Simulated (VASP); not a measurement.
A run of VASP 6.6.1 is set up as follows.

Contents of INCAR:

```
SYSTEM = Mn
ALGO = Normal ; EDIFF = 1E-6
EDIFFG = -0.01 ; ENCUT = 600
GGA = RP ; IBRION = 2
ISIF = 3 ; ISMEAR = -1
LASPH = .TRUE. ; LCHARG = .FALSE.
LREAL = .FALSE. ; LWAVE = .FALSE.
NELM = 80 ; NSW = 80
PREC = Accurate ; SIGMA = 0.1
```

KPOINTS

```
k-points
0
G
  13 13 13
  0 0 0
```

Contents of POSCAR:

```
Mn
1.0
    2.3324620846      0.0000000000      0.0000000000
    0.0000000000      2.3324620846      0.0000000000
    0.0000000000      0.0000000000      2.3324620846
Mn
1
Direct
    0.0000000000      0.0000000000      0.0000000000
```

Potentials or basis: VASP PAW PBE potentials, release 64 (Mn_pv).

Launch:

```bash
$ cat potpaw_PBE.64/Mn_pv/POTCAR > POTCAR
$ mpirun -np 1 vasp_std > vasp.out
```

**Question.** Estimate the relaxed cell.

**Answer.** a = 2.303 Å, b = 2.303 Å, c = 2.303 Å, α = 90.00°, β = 90.00°, γ = 90.00°.

**Question.** Predict the relaxed volume.

**Answer.** 12.22 Å³/atom.

**Question.** Estimate the space group after relaxing (to 0.05 Å).

**Answer.** Pm-3m (No. 221).

The path:
```
step  energy change (eV)  largest force (eV/Å)  pressure (GPa)  volume (Å³)
   1              0.0000                0.0000           -6.79        12.69
   2              0.0027                0.0000            9.04        11.73
   3             -0.0103                0.0000            0.04        12.22
```

Caveat: the PAW data sets were made with another functional, which shifts forces and pressure a little; the run has no spin polarisation. Spin polarisation is off, so any magnetic state and its effect on volume and gap are missing.

Timing: the RPBE cell relaxation behind this took 23 s of wall time on one MPI rank of Intel Xeon Platinum 8259CL (Skylake/Cascade Lake). The host was shared with other jobs.
